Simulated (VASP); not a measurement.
## Ga3SbAs2: single point with PBEsol

The system is Ga3SbAs2.

```
Ga As Sb
1.0
     3.05670   -3.05670    0.00000
     0.00000    3.05670   -3.05670
     5.67422    5.67422    5.67422
Ga As Sb
3 2 1
Direct
  0.00000 0.00000 0.99478
  0.33333 0.66667 0.31406
  0.66667 0.33333 0.63378
  0.00000 0.00000 0.24416
  0.33333 0.66667 0.56474
  0.66667 0.33333 0.90376
```

```yaml
Program: VASP 6.6.1
Task: single point
Functional: PBEsol
Potentials_or_basis: VASP PAW PBE potentials, release 64 (Ga_d, As, Sb)
Cutoff: 400 eV
k_mesh: 6 × 6 × 3
Occupations: fermi-dirac, width 0.05 eV
Spin: no spin polarisation
```

| Item | Value |
| --- | --- |
| Pressure | -3.7 GPa |
| Largest force | 0.013 eV/Å |
| Band gap on the k mesh | zero (bands 27 and 28 overlap by 0.15 eV) |

Forces in eV/Å, atoms in the order of the input:
```
Ga  -0.008 -0.008 -0.008
Ga  -0.001 -0.001 -0.001
Ga   0.003  0.003  0.003
As   0.002  0.002  0.002
As  -0.001 -0.001 -0.001
Sb   0.005  0.005  0.005
```

Stress tensor (GPa, compression positive):
```
-3.75  1.83  1.83
 1.83 -3.75  1.83
 1.83  1.83 -3.75
```

Levels at points of the mesh, in eV from the Fermi level:
```tsv
k point	band 23	band 24	band 25	band 26	band 27	band 28	band 29	band 30	band 31	band 32
(0.00, 0.00, 0.00)	-0.96	-0.96	-0.72	-0.14	0.09	0.09	0.34	0.99	3.18	3.18
(0.50, 0.00, 0.00)	-2.34	-2.27	-2.03	-1.66	-1.28	1.03	1.73	1.78	2.20	4.17
```

Run time: 24 s on 1 thread of Intel Xeon 8481C (shared host), peak memory 0.24 GiB.

Caveat: the cell stands under tension; semilocal functionals underestimate gaps, and a narrow one can read as zero; the PAW data sets were made with another functional, which shifts forces and pressure a little; spin-orbit coupling is left out, which moves the levels of the heavy elements.
